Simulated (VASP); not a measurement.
Input of a VASP 6.6.1 run:

The input INCAR:

```
ALGO = Normal ; DIPOL = 0.5 0.5 0.500
EDIFF = 1E-6 ; ENCUT = 400
GGA = PE ; GGA_COMPAT = F
IDIPOL = 3 ; ISIF = 2
ISMEAR = 0 ; IVDW = 12
LASPH = T ; LCHARG = F
LDIPOL = T ; LREAL = F
LWAVE = F ; NBANDS = 18
NELM = 120 ; NELMDL = -8
PREC = Accurate ; SIGMA = 0.1
```

KPOINTS

```
k-points
0
Gamma
  15 15 1
```

Contents of POSCAR:

```
TaTeSe
1.0
    3.4550000000      0.0000000000      0.0000000000
   -1.7275000000      2.9921177701      0.0000000000
    0.0000000000      0.0000000000     32.0000000000
Ta Se Te
1 1 1
Direct
    0.0000000000      0.0000000000      0.5032452122
    0.3333333333      0.6666666667      0.5540592090
    0.6666666667      0.3333333333      0.4427779590
```

Potentials or basis: VASP PAW PBE potentials, release 64 (Ta_pv, Se, Te).

Command:

```console
$ cat potpaw_PBE.64/Ta_pv/POTCAR potpaw_PBE.64/Se/POTCAR potpaw_PBE.64/Te/POTCAR > POTCAR
$ mpirun -np 1 vasp_std > vasp.out
```

Task: Estimate the band gap on the k mesh.

Result: Zero (an odd number of electrons rules out a gap without spin polarisation).

Task: Predict the largest force.

Result: 0.367 eV/Å.

Forces in eV/Å, atoms in the order of the input:
```
Ta   0.000  0.000 -0.198
Se   0.000  0.000  0.367
Te   0.000  0.000 -0.169
```

Caveat: spin-orbit coupling is left out, which moves the levels of the heavy elements; an odd number of electrons without spin polarisation forces a metal; a magnetic or distorted state may lie lower.

Cost: the PBE+D3(BJ) single point behind this (3 atoms in its input) took 4.1 min of wall time on one MPI rank of Intel Xeon 8481C. The host was shared with other jobs, which can slow a run.
